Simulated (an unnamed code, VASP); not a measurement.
Two plane-wave programs on AsSI

POSCAR

```
AsSI
1.0
    3.8202781911      0.0000000000      0.0000000000
   -1.9101390955      3.3084579631      0.0000000000
    0.0000000000      0.0000000000     29.6538450232
As S I
1 1 1
Direct
    0.0000000000      0.0000000000      0.3122556372
    0.3333333333      0.6666666667      0.3534915790
    0.6666666667      0.3333333333      0.2447586550
```

The input INCAR.step1:

```
PREC = Accurate
ENCUT = 400
EDIFF = 1E-5
ISMEAR = 0
SIGMA = 0.01
LREAL = F
LASPH = T
NELM = 120
ALGO = Normal
ISIF = 2
LWAVE = T
LCHARG = F
LDIPOL = T
IDIPOL = 3
DIPOL = 0.5 0.5 0.304
NBANDS = 16
GGA = PE
GGA_COMPAT = F
NELMDL = -8
```

Contents of INCAR.step2:

```
PREC = Accurate
ENCUT = 400
EDIFF = 1E-6
ISMEAR = 0
SIGMA = 0.01
LREAL = F
LASPH = T
NELM = 120
ALGO = Normal
ISIF = 2
LWAVE = F
LCHARG = F
LDIPOL = T
IDIPOL = 3
DIPOL = 0.5 0.5 0.304
GGA = PE
LHFCALC = T
HFSCREEN = 0.2079
PRECFOCK = Normal
NBANDS = 16
ISTART = 1
GGA_COMPAT = F
```

KPOINTS

```
Automatic mesh
0
Gamma
  6 6 1
```

Input for the unnamed code:

```yaml
crystal:
  lattice:
    - [3.8202781911, 0.0, 0.0]
    - [-1.9101390955, 3.3084579631, 0.0]
    - [0.0, 0.0, 29.6538450232]
  atoms:
    - { symbol: As, position: [0.0, 0.0, 0.3122556372] }
    - { symbol: S, position: [0.3333333333, 0.6666666667, 0.353491579] }
    - { symbol: I, position: [0.6666666667, 0.3333333333, 0.244758655] }
  periodic: [true, true, false]
kpoints:
  mp_grid: { grid: [6, 6, 1] }
  band_path:
    path:
      - [0.0, 0.0, 0.0]
      - [0.5, 0.0, 0.0]
      - [0.3333333333, 0.3333333333, 0.0]
      - [0.119792, 0.119792, 0.0]
      - [0.15, 0.0, 0.0]
    npoints: 1
hamiltonian:
  xc: hse06
scf:
  occupations: { method: fixed }
  n_extra_bands: 4
output:
  forces: true
  stress: true
  eigenvalues: true
  write_density: true
  write_potential: true
  elf: true
  volumetric_format: npy
```

Alike in both runs: task single point; functional HSE06; k mesh 6 × 6 × 1; no spin polarisation.

|  | VASP | unnamed code |
| --- | --- | --- |
| version | VASP 6.6.1 | unnamed code |
| potentials or method | VASP PAW PBE potentials, release 64 (As, S, I) | plane waves, PAW |
| plane-wave cutoff (eV) | 400 | 420 |
| occupations | gaussian, width 0.01 eV | fixed |
| valence electrons in the cell | 18 | 38 |

|  | VASP | unnamed code | unnamed code less VASP |
| --- | --- | --- | --- |
| gap on the k mesh at the Fermi level (eV) | 2.24 | 2.26 | +0.020 |
| rms of the force components (eV/Å) | 0.084 | 0.070 | -0.0139 |

Atom by atom the forces differ by 0.014 eV/Å (rms over components). VASP's potentials hold 18 valence electrons a cell and the unnamed code's 38, so a difference there can come from the potentials and not from the codes. The unnamed code's warnings: stress exchange threshold loose, stress scf threshold loose.

Spin-orbit coupling is off throughout.

Time and hardware:

- unnamed code: 133 s of wall time on 4 threads of an Intel Xeon Platinum 8488C (Sapphire Rapids), started by `dft run input.yaml --threads 4 --pin off --max-ram 5529MiB --backend cpu --events-out ev --progress --plain --runs-dir out`.

Each time is that of a single run on a host shared with other jobs, which can slow it. A time includes anything else that the run computed. The unnamed code was a development build.
